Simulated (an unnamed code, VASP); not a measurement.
# Two plane-wave programs on TaGe3Ru

File INCAR:

```
SYSTEM = TaGe3Ru
ALGO = Normal ; EDIFF = 1E-7
EDIFFG = -0.01 ; ENCUT = 500
GGA = PE ; GGA_COMPAT = .FALSE.
IBRION = 2 ; ISIF = 3
ISMEAR = 0 ; ISPIN = 2
KPAR = 4 ; LASPH = .TRUE.
LCHARG = .FALSE. ; LMAXMIX = 4
LORBIT = 11 ; LREAL = .FALSE.
LWAVE = .FALSE. ; MAGMOM = 0.16 0 0 0 2.78
NELM = 200 ; NELMIN = 4
NSW = 100 ; PREC = Accurate
SIGMA = 0.1
```

Contents of KPOINTS:

```
k-points
0
G
  8 8 8
  0 0 0
```

File POSCAR:

```
TaGe3Ru
1.0
    4.9046261073      0.0000000000      0.0000000000
    0.0000000000      4.9046261073      0.0000000000
    0.0000000000      0.0000000000      4.9046261073
Ta Ge Ru
1 3 1
Direct
    0.0000000000      0.0000000000      0.0000000000
    0.5000000000      0.0000000000      0.0000000000
    0.0000000000      0.5000000000      0.0000000000
    0.0000000000      0.0000000000      0.5000000000
    0.5000000000      0.5000000000      0.5000000000
```

Input for the unnamed code:

```yaml
crystal:
  lattice:
    - [4.9046261073, 0.0, 0.0]
    - [0.0, 4.9046261073, 0.0]
    - [0.0, 0.0, 4.9046261073]
  atoms:
    - { symbol: Ta, position: [0.0, 0.0, 0.0], spin: 0.16 }
    - { symbol: Ge, position: [0.5, 0.0, 0.0] }
    - { symbol: Ge, position: [0.0, 0.5, 0.0] }
    - { symbol: Ge, position: [0.0, 0.0, 0.5] }
    - { symbol: Ru, position: [0.5, 0.5, 0.5], spin: 2.78 }
basis:
  ecutwfc: 420
kpoints:
  mp_grid: { grid: [8, 8, 8] }
hamiltonian:
  xc: pbe
scf:
  occupations: { method: gaussian, width: 0.1 }
output:
  forces: true
  stress: true
  eigenvalues: true
  populations: true
  write_density: true
  write_potential: true
  elf: true
  volumetric_format: npy
magnetization:
  spin_polarized: true
relax:
  adjacent_minimum: "off"
  f_tol: 0.01
  max_steps: 80
  cell: { stress_tol: 0.05 }
```

Change from the starting cell: species swapped into the Sm3SnN type (Pm-3m, No. 221).

Alike in both runs: task relaxation of cell and atoms; functional PBE; k mesh 8 × 8 × 8; occupations gaussian, width 0.1 eV; collinear spin.

|  | VASP | unnamed code |
| --- | --- | --- |
| version | VASP 6.6.1 | unnamed code |
| potentials or method | VASP PAW PBE potentials, release 64 (Ta_pv, Ge_d, Ru_pv) | scalar-relativistic, plane waves, PAW |
| plane-wave cutoff (eV) | 500 | 420 |
| valence electrons in the cell | 67 | 71 |

|  | VASP | unnamed code | unnamed code less VASP |
| --- | --- | --- | --- |
| gap on the k mesh at the Fermi level, each at its own relaxed structure (eV) | none | none | - |
| net moment per atom (μB) | 0.60 | 0.60 | +0.001 |
| size of the moment on the site where the two differ most (μB) | 2.35 | 2.50 | +0.153 |
| relaxed volume (Å³/atom) | 24.27 | 24.29 | +0.013 |
| relaxed length of the cell vector where the two differ most in proportion (Å) | 4.951 | 4.952 | +0.0009 |

Site moments also hang on the region over which each program counts them. A gap of «none» marks a metal or a gap that the smearing closes. VASP's potentials hold 67 valence electrons a cell and the unnamed code's 71, so a difference there can come from the potentials and not from the codes.

Spin-orbit coupling is off throughout.

How long it took:

- unnamed code: 154 s of wall time on 1 thread of an Arm Neoverse V1, started by `dft run input.yaml --threads 1 --pin off --max-ram 2560MiB --backend cpu --events-out ev --progress --plain --runs-dir out`.

Each run was timed once on a host shared with other jobs, which can slow it. The unnamed code's time covers its whole relaxation, of 4 steps. The unnamed code was a development build.
